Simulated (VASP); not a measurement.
# La (P6/mmm) in VASP: further runs

The runs below take La through single point, relaxation of cell and atoms, with PBE.

All numbers are computed with VASP 6.6.1; they aren't measurements. Logs are shortened: lines on timing, memory, paths and dates and some standing lists are left out, and cuts for length are marked.

### 1 The cell of the first run

The structure is hexagonal, space group P6/mmm (No. 191). The conventional cell has a = 3.491 Å, b = 3.491 Å, c = 3.477 Å, α = 90.00°, β = 90.00°, γ = 120.00°. La (site symmetry 6/mmm) has 8 La at 3.48 to 3.49 Å within 4.6 Å.

This isn't the form of La at room conditions, which is double hcp.

### 2 Single point, PBE

File INCAR:

```
ALGO = Normal ; EDIFF = 1E-6
ENCUT = 520 ; GGA = PE
ISIF = 2 ; ISMEAR = -1
LASPH = T ; LCHARG = F
LREAL = F ; LWAVE = F
NBANDS = 12 ; NELM = 60
PREC = Accurate ; SIGMA = 0.08
```

File KPOINTS:

```
k-points
0
Gamma
  12 12 11
```

File POSCAR:

```
La
1.0
    3.4913801560      0.0000000000      0.0000000000
   -1.7456900780      3.0236239094      0.0000000000
    0.0000000000      0.0000000000      3.4769884581
La
1
Direct
    0.0000000000      0.0000000000      0.0000000000
```

Potentials or basis: VASP PAW PBE potentials, release 64 (La).

Run with:

```sh
$ cat potpaw_PBE.64/La/POTCAR > POTCAR
$ mpirun -np 1 vasp_std > vasp.out
```

OUTCAR:

```text
EDIFF = 1E-6
   ENCUT = 520
   GGA = PE
   ISIF = 2
   ISMEAR = -1
   LASPH = T
   LREAL = F
   NELM = 60
   PREC = Accurate

 ion  position               nearest neighbor table
   1  0.000  0.000  0.000-

  LATTYP: Found a hexagonal cell.
 ALAT       =     3.4913801560
 C/A-ratio  =     0.9958779344

  Lattice vectors:

 A1 = (   3.4913801560,   0.0000000000,   0.0000000000)
 A2 = (  -1.7456900780,   3.0236239094,   0.0000000000)
 A3 = (   0.0000000000,   0.0000000000,   3.4769884581)

Analysis of symmetry for initial positions (statically):
=====================================================================
 Subroutine PRICEL returns:
 Original cell was already a primitive cell.

 Routine SETGRP: Setting up the symmetry group for a
 hexagonal supercell.

 Subroutine GETGRP returns: Found 24 space group operations
 (whereof 24 operations were pure point group operations)
 out of a pool of 24 trial point group operations.

The static configuration has the point symmetry D_6h.

Analysis of symmetry for dynamics (positions and initial velocities):
=====================================================================
 Subroutine PRICEL returns:
 Original cell was already a primitive cell.

 Routine SETGRP: Setting up the symmetry group for a
 hexagonal supercell.

 Subroutine GETGRP returns: Found 24 space group operations
 (whereof 24 operations were pure point group operations)
 out of a pool of 24 trial point group operations.

The dynamic configuration has the point symmetry D_6h.

 Subroutine INISYM returns: Found 24 space group operations
 (whereof 24 operations are pure point group operations),
 and found     1 'primitive' translations

----------------------------------------------------------------------------------------

                                     Primitive cell

  volume of cell :      36.7052

  direct lattice vectors                    reciprocal lattice vectors
     3.491380156  0.000000000  0.000000000     0.286419684  0.165364481  0.000000000
    -1.745690078  3.023623909  0.000000000     0.000000000  0.330728963  0.000000000
     0.000000000  0.000000000  3.476988458     0.000000000  0.000000000  0.287605211

  length of vectors
     3.491380156  3.491380156  3.476988458     0.330728963  0.330728963  0.287605211

  position of ions in fractional coordinates (direct lattice)
     0.000000000  0.000000000  0.000000000

  ion indices of the primitive-cell ions
   primitive index   ion index
                 1           1

----------------------------------------------------------------------------------------

 KPOINTS: k-points

Automatic generation of k-mesh.
 Grid dimensions read from file:
 generate k-points for:   12   12   11

 Generating k-lattice:

  Cartesian coordinates                     Fractional coordinates (reciprocal lattice)
     0.023868307  0.013780373  0.000000000     0.083333333  0.000000000  0.000000000
     0.000000000  0.027560747  0.000000000     0.000000000  0.083333333  0.000000000
     0.000000000  0.000000000  0.026145928     0.000000000  0.000000000  0.090909091

  Length of vectors
     0.027560747  0.027560747  0.026145928

  Shift w.r.t. Gamma in fractional coordinates (k-lattice)
     0.000000000  0.000000000  0.000000000

 Subroutine IBZKPT returns following result:
 ===========================================

 Found    114 irreducible k-points:

 Following reciprocal coordinates:
            Coordinates               Weight
  0.000000  0.000000  0.000000      1.000000
  0.083333  0.000000  0.000000      6.000000
  0.166667  0.000000  0.000000      6.000000
  0.250000  0.000000  0.000000      6.000000
  0.333333  0.000000  0.000000      6.000000
  0.416667  0.000000  0.000000      6.000000
[... 16 lines left out ...]
  0.250000  0.000000  0.090909     12.000000
  0.333333  0.000000  0.090909     12.000000
 [... further k-points ...]
   k-points           NKPTS =    114   k-points in BZ     NKDIM =    114   number of bands    NBANDS=     12
   number of dos      NEDOS =    301   number of ions     NIONS =      1
   total plane-waves  NPLWV =  21952
   dimension x,y,z NGX =    28 NGY =   28 NGZ =   28
   dimension x,y,z NGXF=    56 NGYF=   56 NGZF=   56
   ions per type =               1
   NGX,Y,Z   is equivalent  to a cutoff of  13.33, 13.33, 13.39 a.u.
   NGXF,Y,Z  is equivalent  to a cutoff of  26.67, 26.67, 26.78 a.u.
 SYSTEM =  unknown system
   PREC   = accura    normal or accurate (medium, high low for compatibility)
   ISTART =      0    job   : 0-new  1-cont  2-samecut
   ICHARG =      2    charge: 1-file 2-atom 10-const
   ISPIN  =      1    spin polarized calculation?
   LNONCOLLINEAR =      F non collinear calculations
   LSORBIT =      F    spin-orbit coupling
   LASPH  =      T    aspherical Exc in radial PAW
   ENCUT  =  520.0 eV  38.22 Ry    6.18 a.u.   6.49  6.49  6.46*2*pi/ulx,y,z
   NELM   =     60;   NELMIN=  2; NELMDL= -5     # of ELM steps
   EDIFF  = 0.1E-05   stopping-criterion for ELM
   LREAL  =      F    real-space projection
   EDIFFG = 0.1E-04   stopping-criterion for IOM
   NSW    =      0    number of steps for IOM
   IBRION =     -1    ionic relax: 0-MD 1-quasi-New 2-CG
   NFREE  =      0    steps in history (QN), initial steepest desc. (CG)
   ISIF   =      2    stress and relaxation
   ISYM   =      2    0-nonsym 1-usesym 2-fastsym
   POTIM  = 0.5000    time-step for ionic-motion
   TEBEG  =    0.0;   TEEND  =   0.0 temperature during run
   PSTRESS=    0.0 pullay stress
   NELECT =      11.0000    total number of electrons
   NUPDOWN=      -1.0000    fix difference up-down
   EMIN   =  10.00;   EMAX   =-10.00  energy-range for DOS
   EFERMI =   0.00;   METHOD = LEGACY
   ISMEAR =    -1;   SIGMA  =   0.08  broadening in eV -4-tet -1-fermi 0-gaus
   EFERMI_NEDOS =   21; number of points for ismear=-14 and -15
   IALGO  =     38    algorithm
   IMIX   =      4    mixing-type and parameters
     AMIX     =   0.40;   BMIX     =  1.00
     AMIX_MAG =   1.60;   BMIX_MAG =  1.00
  volume/ion in A,a.u.               =      36.71       247.70
  Fermi-wavevector in a.u.,A,eV,Ry     =   1.095544  2.070277 16.329928  1.200216
  Thomas-Fermi vector in A             =   2.231869
   LORBIT       =      0    0 simple, 1 ext, 2 COOP (PROOUT), +10 PAW based schemes
   GGA     = PE    functional components
   LHFCALC =     F    Hartree Fock is set to
   AEXX    =    0.0000 exact exchange contribution
   IVDW    =     0    specifies the selected vdW correction
   LEPSILON=     F    determine dielectric tensor
   LRPA    =     F    only Hartree local field effects (RPA)
 non-spin polarized calculation
  energy-cutoff  :      520.00
  volume of cell :       36.71
 maximum number of plane-waves:      1007
 NGX is ok and might be reduce to    28

 number of electron      10.9999998 magnetization

 Free energy of the ion-electron system (eV)
  ---------------------------------------------------
  ext. energy  EPLUGINS =         0.00000000
  ---------------------------------------------------
  free energy    TOTEN  =        -4.62297744 eV

  energy without entropy =       -4.57487597  energy(sigma->0) =       -4.59892670

 E-fermi :   7.8113     XC(G=0):  -9.5717

 val. band max:        7.7952501312   @ k =   0.2500   0.1667   0.2727
 cond. band min:       7.8392907104   @ k =   0.3333   0.1667   0.1818
 fundamental gap:      0.0440405792
 Fermi energy:         7.8113155687

 k-point     1 :       0.0000    0.0000    0.0000
  band No.  band energies     occupation
      1     -25.0899      2.00000
      2      -8.1401      2.00000
      3      -7.8033      2.00000
      4      -7.8033      2.00000
      5       4.9318      2.00000
      6       6.8567      1.99999
      7       9.1559      0.00000
      8       9.5610      0.00000
      9       9.5610      0.00000
     10       9.8941      0.00000
     11       9.9718      0.00000
     12       9.9783      0.00000

 k-point     2 :       0.0833    0.0000    0.0000
  band No.  band energies     occupation
      1     -25.0716      2.00000
      2      -8.1237      2.00000
      3      -7.9488      2.00000
      4      -7.8342      2.00000
      5       5.1421      2.00000
      6       6.9791      1.99994
      7       8.7548      0.00002
      8       9.6065      0.00000
      9       9.8339      0.00000
     10       9.8965      0.00000
     11       9.9664      0.00000
     12       9.9723      0.00000

 k-point     3 :       0.1667    0.0000    0.0000
  band No.  band energies     occupation
      1     -25.0211      2.00000
      2      -8.3272      2.00000
      3      -8.0785      2.00000
      4      -7.9173      2.00000
      5       5.6535      2.00000
      6       7.2720      1.99764
      7       8.3209      0.00342
      8       9.6750      0.00000
      9       9.8867      0.00000
     10       9.9031      0.00000
     11       9.9626      0.00000
     12       9.9921      0.00000
[... 286 lines left out ...]
 k-point    23 :       0.2500    0.0000    0.0909
  band No.  band energies     occupation
      1     -24.9393      2.00000
      2      -8.7933      2.00000
      3      -8.1340      2.00000
      4      -8.0174      2.00000
      5       6.3269      2.00000
      6       7.4093      1.98695
      7       8.6658      0.00005
      8       9.6247      0.00000
      9       9.7166      0.00000
     10       9.9028      0.00000
     11       9.9555      0.00000
     12      10.0479      0.00000

 k-point    24 :       0.3333    0.0000    0.0909
  band No.  band energies     occupation
      1     -24.8675      2.00000
      2      -9.2367      2.00000
      3      -8.1242      2.00000
      4      -8.0669      2.00000
      5       6.3911      2.00000
      6       7.5421      1.93319
      7       9.1996      0.00000
      8       9.5421      0.00000
      9       9.7208      0.00000
     10       9.8592      0.00000
     11       9.9517      0.00000
     12      10.1129      0.00000

 [... further k-points ...]

------------------------ aborting loop because EDIFF is reached ----------------------------------------

  FORCE on cell =-STRESS in cart. coord.  units (eV):
  Direction    XX          YY          ZZ          XY          YZ          ZX
  --------------------------------------------------------------------------------------
  -------------------------------------------------------------------------------------
  Total        0.0490500      0.0490500      0.0413783      0.0000000      0.0000000      0.0000000
  in kB        2.1410247      2.1410247      1.8061561      0.0000000      0.0000000      0.0000000
  external PRESSURE =       2.0294018 kB  Pullay stress =       0.0000000 kB

 VOLUME and BASIS-vectors are now :
 -----------------------------------------------------------------------------
  energy-cutoff  :      520.00
  volume of cell :       36.71
      direct lattice vectors                 reciprocal lattice vectors
     3.491380156  0.000000000  0.000000000     0.286419684  0.165364481  0.000000000
    -1.745690078  3.023623909  0.000000000     0.000000000  0.330728963  0.000000000
     0.000000000  0.000000000  3.476988458     0.000000000  0.000000000  0.287605211

 POSITION                                       TOTAL-FORCE (eV/Angst)
 -----------------------------------------------------------------------------------
      0.00000      0.00000      0.00000         0.000000      0.000000      0.000000
 -----------------------------------------------------------------------------------
    total drift:                                0.000000      0.000000     -0.000000

  FREE ENERGIE OF THE ION-ELECTRON SYSTEM (eV)
  ---------------------------------------------------
  free  energy   TOTEN  =        -4.6229774421 eV

  energy  without entropy=       -4.5748759661  energy(sigma->0) =       -4.59892670
```

Run time: 1.8 min. Hardware: 1 thread of Oxide Virtual Turin-like, shared host; peak memory 0.17 GiB.

Results:

| Quantity | Value |
| --- | --- |
| Free energy | -4.6230 eV |
| Pressure | 0.2 GPa |
| Band gap on the k mesh | zero (an odd number of electrons rules out a gap without spin polarisation) |

Caveat: spin-orbit coupling is left out, which moves the levels of the heavy elements.

### 3 Single point, PBE

File INCAR:

```
SYSTEM = La
PREC = Accurate
ENCUT = 520
EDIFF = 1E-7
ISMEAR = -1
SIGMA = 0.08
LREAL = .FALSE.
LASPH = .TRUE.
NELM = 60
ALGO = Normal
ISIF = 2
LWAVE = .FALSE.
LCHARG = .TRUE.
GGA = PE
LELF = .TRUE.
LVHAR = .TRUE.
NBANDS = 24
```

File KPOINTS:

```
Automatic mesh
0
G
  6 6 9
  0 0 0
```

File POSCAR:

```
La
1.0
    5.9421394152      0.0000000000      0.0000000000
   -2.9710697076      5.1460436864      0.0000000000
    0.0000000000      0.0000000000      3.6254379731
La
3
Direct
    0.0000000000      0.0000000000      0.0000000000
    0.3333333333      0.6666666667      0.5000000000
    0.6666666667      0.3333333333      0.5000000000
```

Potentials or basis: VASP PAW PBE potentials, release 64 (La).

Run with:

```sh
$ cat potpaw_PBE.64/La/POTCAR > POTCAR
$ mpirun -np 1 vasp_std > vasp.out
```

Run time: 3.2 min. Hardware: 1 thread of Oxide Virtual Turin-like, shared host; peak memory 0.26 GiB.

It converged, with:

| Quantity | Value |
| --- | --- |
| Free energy | -14.6083 eV |
| Pressure | 0.2 GPa |
| Band gap on the k mesh | zero (an odd number of electrons rules out a gap without spin polarisation) |

Levels at points of the mesh, in eV from the Fermi level:
```tsv
k point	band 14	band 15	band 16	band 17	band 18	band 19	band 20	band 21
(0.00, 0.00, 0.00)	-1.41	0.38	0.59	0.59	0.60	0.60	1.04	1.51
(0.50, 0.00, 0.00)	-1.35	-1.25	-0.09	-0.05	0.15	0.41	1.28	1.44
```

Caveat: spin-orbit coupling is left out, which moves the levels of the heavy elements.

(Part 1 of 2 ends here.)

The gap in the log of VASP goes by the Fermi energy; the results here count the filled bands.